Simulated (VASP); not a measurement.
# B3O2 (Cm) in VASP: relaxation of cell and atoms with PBE

Aim: the relaxation of cell and atoms of B3O2 with PBE.

Everything below comes from runs of VASP 6.6.1. Logs are shortened: lines on timing, memory, paths and dates and some standing lists are left out, and cuts for length are marked.

## (1) The cell of the first run

The structure is monoclinic, space group Cm (No. 8). Conventional cell: a = 5.865 Å, b = 4.533 Å, c = 4.483 Å, α = 90.00°, β = 124.78°, γ = 90.00°. B (site symmetry 1) has 1 O at 1.35 Å and 1 B at 1.79 Å within 1.8 Å. Within 1.9 Å of B (site symmetry m) lie 2 O at 1.42 Å. Within 1.8 Å of O (site symmetry 1) lie 2 B at 1.35 to 1.42 Å.

The cell was generated, and may not be a known phase.

## (2) Relaxation of cell and atoms, PBE

Contents of INCAR:

```
  PREC = Accurate
  ENCUT = 1340
  EDIFF = 1E-7
  ISMEAR = 0
  SIGMA = 0.1
  LREAL = F
  LASPH = T
  NELM = 120
  ALGO = Normal
  ISIF = 3
  LWAVE = F
  LCHARG = F
  GGA = PE
  IBRION = 2
  NSW = 90
  EDIFFG = -0.04
  GGA_COMPAT = F
  NELMIN = 4
```

Contents of KPOINTS:

```
Automatic mesh
0
Gamma
  6 6 6
```

Contents of POSCAR:

```
B3O2
1.0
    2.9322697490     -2.2662892013      0.0000000000
    2.9322697490      2.2662892013      0.0000000000
   -2.5571960563      0.0000000000      3.6817187275
B O
3 2
Direct
    0.5272828200      0.1320829176      0.0731912571
    0.1320829176      0.5272828200      0.0731912571
    0.6172611134      0.6172611134      0.6685233755
    0.7502424812      0.2534652701      0.4336693391
    0.2534652701      0.7502424812      0.4336693391
```

Potentials or basis: VASP PAW PBE potentials, release 64 (B_h, O_h).

The run is started by

```bash
$ cat potpaw_PBE.64/B_h/POTCAR potpaw_PBE.64/O_h/POTCAR > POTCAR
$ mpirun -np 1 vasp_std > vasp.out
```

OUTCAR:

```text
PREC = Accurate
   ENCUT = 1340
   EDIFF = 1E-7
   ISMEAR = 0
   LREAL = F
   LASPH = T
   NELM = 120
   ISIF = 3
   GGA = PE
   IBRION = 2
   NSW = 90
   EDIFFG = -0.04
   NELMIN = 4

 ion  position               nearest neighbor table
   1  0.527  0.132  0.073-   4 1.35
   2  0.132  0.527  0.073-   5 1.35
   3  0.617  0.617  0.669-   4 1.42   5 1.42
   4  0.750  0.253  0.434-   1 1.35   3 1.42
   5  0.253  0.750  0.434-   2 1.35   3 1.42

  LATTYP: Found a base centered monoclinic cell.
 ALAT       =     5.8645394980
 B/A-ratio  =     0.7728788261
 C/A-ratio  =     0.7643681343
 COS(beta)  =    -0.5704630728

  Lattice vectors:

 A1 = (   2.9322697490,  -2.2662892013,   0.0000000000)
 A2 = (   2.9322697490,   2.2662892013,   0.0000000000)
 A3 = (  -2.5571960563,   0.0000000000,   3.6817187275)

Analysis of symmetry for initial positions (statically):
=====================================================================
 Subroutine PRICEL returns:
 Original cell was already a primitive cell.

 Routine SETGRP: Setting up the symmetry group for a
 base centered monoclinic supercell.

 Subroutine GETGRP returns: Found  2 space group operations
 (whereof  2 operations were pure point group operations)
 out of a pool of  4 trial point group operations.

The static configuration has the point symmetry C_1h.

Analysis of symmetry for dynamics (positions and initial velocities):
=====================================================================
 Subroutine PRICEL returns:
 Original cell was already a primitive cell.

 Routine SETGRP: Setting up the symmetry group for a
 base centered monoclinic supercell.

 Subroutine GETGRP returns: Found  2 space group operations
 (whereof  2 operations were pure point group operations)
 out of a pool of  4 trial point group operations.

The dynamic configuration has the point symmetry C_1h.

 Subroutine INISYM returns: Found  2 space group operations
 (whereof  2 operations are pure point group operations),
 and found     1 'primitive' translations

----------------------------------------------------------------------------------------

                                     Primitive cell

  volume of cell :      48.9328

  direct lattice vectors                    reciprocal lattice vectors
     2.932269749 -2.266289201  0.000000000     0.170516372 -0.220624976  0.118434847
     2.932269749  2.266289201  0.000000000     0.170516372  0.220624976  0.118434847
    -2.557196056  0.000000000  3.681718727     0.000000000  0.000000000  0.271612275

  length of vectors
     3.705977958  3.705977958  4.482667114     0.302948884  0.302948884  0.271612275

  position of ions in fractional coordinates (direct lattice)
     0.527282820  0.132082918  0.073191257
     0.132082918  0.527282820  0.073191257
     0.617261113  0.617261113  0.668523376
     0.750242481  0.253465270  0.433669339
     0.253465270  0.750242481  0.433669339

  ion indices of the primitive-cell ions
   primitive index   ion index
                 1           1
                 2           2
                 3           3
                 4           4
                 5           5

----------------------------------------------------------------------------------------

 KPOINTS: Automatic mesh

Automatic generation of k-mesh.
 Grid dimensions read from file:
 generate k-points for:    6    6    6

 Generating k-lattice:

  Cartesian coordinates                     Fractional coordinates (reciprocal lattice)
     0.028419395 -0.036770829  0.019739141     0.166666667  0.000000000 -0.000000000
     0.028419395  0.036770829  0.019739141     0.000000000  0.166666667 -0.000000000
     0.000000000  0.000000000  0.045268713     0.000000000  0.000000000  0.166666667

  Length of vectors
     0.050491481  0.050491481  0.045268713

  Shift w.r.t. Gamma in fractional coordinates (k-lattice)
     0.000000000  0.000000000  0.000000000

 Subroutine IBZKPT returns following result:
 ===========================================

 Found     68 irreducible k-points:

 Following reciprocal coordinates:
            Coordinates               Weight
  0.000000  0.000000  0.000000      1.000000
  0.166667 -0.000000 -0.000000      4.000000
  0.333333  0.000000 -0.000000      4.000000
  0.500000 -0.000000 -0.000000      2.000000
  0.166667  0.166667  0.000000      2.000000
  0.333333  0.166667 -0.000000      4.000000
[... 16 lines left out ...]
 -0.333333  0.166667  0.166667      4.000000
 -0.166667  0.166667  0.166667      4.000000
 [... further k-points ...]
   k-points           NKPTS =     68   k-points in BZ     NKDIM =     68   number of bands    NBANDS=     14
   number of dos      NEDOS =    301   number of ions     NIONS =      5
   total plane-waves  NPLWV = 124416
   dimension x,y,z NGX =    48 NGY =   48 NGZ =   54
   dimension x,y,z NGXF=    96 NGYF=   96 NGZF=  108
   ions per type =               3   2
   NGX,Y,Z   is equivalent  to a cutoff of  21.53, 21.53, 20.03 a.u.
   NGXF,Y,Z  is equivalent  to a cutoff of  43.06, 43.06, 40.05 a.u.
 SYSTEM =  unknown system
   PREC   = accura    normal or accurate (medium, high low for compatibility)
   ISTART =      0    job   : 0-new  1-cont  2-samecut
   ICHARG =      2    charge: 1-file 2-atom 10-const
   ISPIN  =      1    spin polarized calculation?
   LNONCOLLINEAR =      F non collinear calculations
   LSORBIT =      F    spin-orbit coupling
   LASPH  =      T    aspherical Exc in radial PAW
   ENCUT  = 1340.0 eV  98.49 Ry    9.92 a.u.  11.06 11.06 13.38*2*pi/ulx,y,z
   NELM   =    120;   NELMIN=  4; NELMDL= -5     # of ELM steps
   EDIFF  = 0.1E-06   stopping-criterion for ELM
   LREAL  =      F    real-space projection
   EDIFFG = -.4E-01   stopping-criterion for IOM
   NSW    =     90    number of steps for IOM
   IBRION =      2    ionic relax: 0-MD 1-quasi-New 2-CG
   NFREE  =      1    steps in history (QN), initial steepest desc. (CG)
   ISIF   =      3    stress and relaxation
   ISYM   =      2    0-nonsym 1-usesym 2-fastsym
   POTIM  = 0.5000    time-step for ionic-motion
   TEBEG  =    0.0;   TEEND  =   0.0 temperature during run
   PSTRESS=    0.0 pullay stress
   NELECT =      21.0000    total number of electrons
   NUPDOWN=      -1.0000    fix difference up-down
   EMIN   =  10.00;   EMAX   =-10.00  energy-range for DOS
   EFERMI =   0.00;   METHOD = LEGACY
   ISMEAR =     0;   SIGMA  =   0.10  broadening in eV -4-tet -1-fermi 0-gaus
   EFERMI_NEDOS =   21; number of points for ismear=-14 and -15
   IALGO  =     38    algorithm
   IMIX   =      4    mixing-type and parameters
     AMIX     =   0.40;   BMIX     =  1.00
     AMIX_MAG =   1.60;   BMIX_MAG =  1.00
  volume/ion in A,a.u.               =       9.79        66.04
  Fermi-wavevector in a.u.,A,eV,Ry     =   1.234851  2.333530 20.746947  1.524858
  Thomas-Fermi vector in A             =   2.369525
   LORBIT       =      0    0 simple, 1 ext, 2 COOP (PROOUT), +10 PAW based schemes
   GGA     = PE    functional components
   LHFCALC =     F    Hartree Fock is set to
   AEXX    =    0.0000 exact exchange contribution
   IVDW    =     0    specifies the selected vdW correction
   LEPSILON=     F    determine dielectric tensor
   LRPA    =     F    only Hartree local field effects (RPA)
 conjugate gradient relaxation of ions
 non-spin polarized calculation
 Gauss-broadening in eV      SIGMA  =   0.10
  energy-cutoff  :     1340.00
  volume of cell :       48.93
 maximum number of plane-waves:      5486
 NGX is ok and might be reduce to    48

--------------------------------------- Ionic step        1  -------------------------------------------

 number of electron      21.0000000 magnetization

 Free energy of the ion-electron system (eV)
  ---------------------------------------------------
  ext. energy  EPLUGINS =         0.00000000
  ---------------------------------------------------
  free energy    TOTEN  =       -32.40872362 eV

  energy without entropy =      -32.40128180  energy(sigma->0) =      -32.40500271

------------------------ aborting loop because EDIFF is reached ----------------------------------------

  FORCE on cell =-STRESS in cart. coord.  units (eV):
  Direction    XX          YY          ZZ          XY          YZ          ZX
  --------------------------------------------------------------------------------------
  -------------------------------------------------------------------------------------
  Total       -0.0564465     -0.3855637     -0.0576095      0.0000000      0.0000000     -0.1477141
  in kB       -1.8481955    -12.6242859     -1.8862746      0.0000000      0.0000000     -4.8365179
  external PRESSURE =      -5.4529187 kB  Pullay stress =       0.0000000 kB
[... 180 lines left out ...]
  energy  without entropy=      -32.4027069427  energy(sigma->0) =      -32.40649391

--------------------------------------- Ionic step        6  -------------------------------------------

 number of electron      21.0000000 magnetization

 Free energy of the ion-electron system (eV)
  ---------------------------------------------------
  ext. energy  EPLUGINS =         0.00000000
  ---------------------------------------------------
  free energy    TOTEN  =       -32.41094017 eV

  energy without entropy =      -32.40340350  energy(sigma->0) =      -32.40717183

 E-fermi :   4.7606     XC(G=0): -10.2215

 val. band max:        4.7587199790   @ k =   0.1667   0.1667   0.1667
 cond. band min:       4.7725709816   @ k =   0.5000   0.3333   0.3333
 fundamental gap:      0.0138510026
 Fermi energy:         4.7606074610

 k-point     1 :       0.0000    0.0000    0.0000
  band No.  band energies     occupation
      1     -18.3203      2.00000
      2     -15.9141      2.00000
      3      -5.8525      2.00000
      4      -4.6318      2.00000
      5      -4.0608      2.00000
      6      -2.8753      2.00000
      7      -0.9269      2.00000
      8      -0.3045      2.00000
      9       1.9294      2.00000
     10       2.2243      2.00000
     11       6.5578      0.00000
     12       7.2992      0.00000
     13       7.6744      0.00000
     14       8.7604      0.00000
[... 375 lines left out ...]
 k-point    24 :      -0.1667    0.1667    0.1667
  band No.  band energies     occupation
      1     -18.0100      2.00000
      2     -16.3360      2.00000
      3      -6.0514      2.00000
      4      -5.0670      2.00000
      5      -3.0312      2.00000
      6      -1.5982      2.00000
      7      -1.4775      2.00000
      8      -0.1325      2.00000
      9       0.4186      2.00000
     10       2.2375      2.00000
     11       4.8717      0.11605
     12       6.5686      0.00000
     13       8.6915      0.00000
     14      10.3082      0.00000

 [... further k-points ...]

------------------------ aborting loop because EDIFF is reached ----------------------------------------

  FORCE on cell =-STRESS in cart. coord.  units (eV):
  Direction    XX          YY          ZZ          XY          YZ          ZX
  --------------------------------------------------------------------------------------
  -------------------------------------------------------------------------------------
  Total       -0.0591585      0.1176514     -0.0328175      0.0000000      0.0000000     -0.1125345
  in kB       -1.9464085      3.8709152     -1.0797475      0.0000000      0.0000000     -3.7025618
  external PRESSURE =       0.2815864 kB  Pullay stress =       0.0000000 kB
[... 20 lines left out ...]
  FREE ENERGIE OF THE ION-ELECTRON SYSTEM (eV)
  ---------------------------------------------------
  free  energy   TOTEN  =       -32.4109401739 eV

  energy  without entropy=      -32.4034034953  energy(sigma->0) =      -32.40717183

 reached required accuracy - stopping structural energy minimisation
```

Run time: 4.4 min. Hardware: 1 thread of Intel Xeon 6975P-C (Granite Rapids), shared host; peak memory 0.47 GiB.

What came out:

* Free energy: -32.4109 eV
* Relaxed volume: 9.74 Å³/atom
* Relaxed cell: a = 3.694 Å, b = 3.694 Å, c = 4.503 Å, α = 117.00°, β = 117.00°, γ = 75.20°
* Space group after relaxing (to 0.1 Å): Cm (No. 8)
* Energy gained by relaxing: 0.4 meV/atom
* Ionic steps: 6
* Pressure after relaxing: 0.0 GPa
* Largest force after relaxing: 0.020 eV/Å
* Band gap on the k mesh: zero (an odd number of electrons rules out a gap without spin polarisation)

Forces in eV/Å, atoms in the order of the input:
```
B   -0.002 -0.014  0.013
B   -0.002  0.014  0.013
B    0.012  0.000  0.009
O   -0.003  0.006 -0.018
O   -0.003 -0.006 -0.018
```

The path:
| step | energy change (eV) | largest force (eV/Å) | pressure (GPa) | volume (Å³) |
| --- | --- | --- | --- | --- |
| 1 | 0.0000 | 0.1097 | -0.55 | 48.93 |
| 2 | 0.0001 | 0.2240 | 0.92 | 48.70 |
| 3 | -0.0008 | 0.0827 | 0.16 | 48.82 |
| 4 | -0.0016 | 0.1055 | -0.05 | 48.75 |
| 5 | -0.0016 | 0.1031 | -0.05 | 48.75 |
| 6 | -0.0022 | 0.0196 | 0.03 | 48.70 |

Final structure:
```cif
data_structure
_symmetry_space_group_name_H-M 'P 1'
_symmetry_Int_Tables_number 1
_cell_length_a 3.6944
_cell_length_b 3.6944
_cell_length_c 4.5031
_cell_angle_alpha 117.003
_cell_angle_beta 117.003
_cell_angle_gamma 75.199
_cell_volume 48.70
loop_
_atom_site_label
_atom_site_type_symbol
_atom_site_fract_x
_atom_site_fract_y
_atom_site_fract_z
_atom_site_occupancy
B1 B 0.52866 0.13163 0.07388 1
B2 B 0.13163 0.52866 0.07388 1
B3 B 0.61619 0.61619 0.66685 1
O1 O 0.75093 0.25291 0.43382 1
O2 O 0.25291 0.75093 0.43382 1
```

Caveat: an odd number of electrons without spin polarisation forces a metal; a magnetic or distorted state may lie lower.
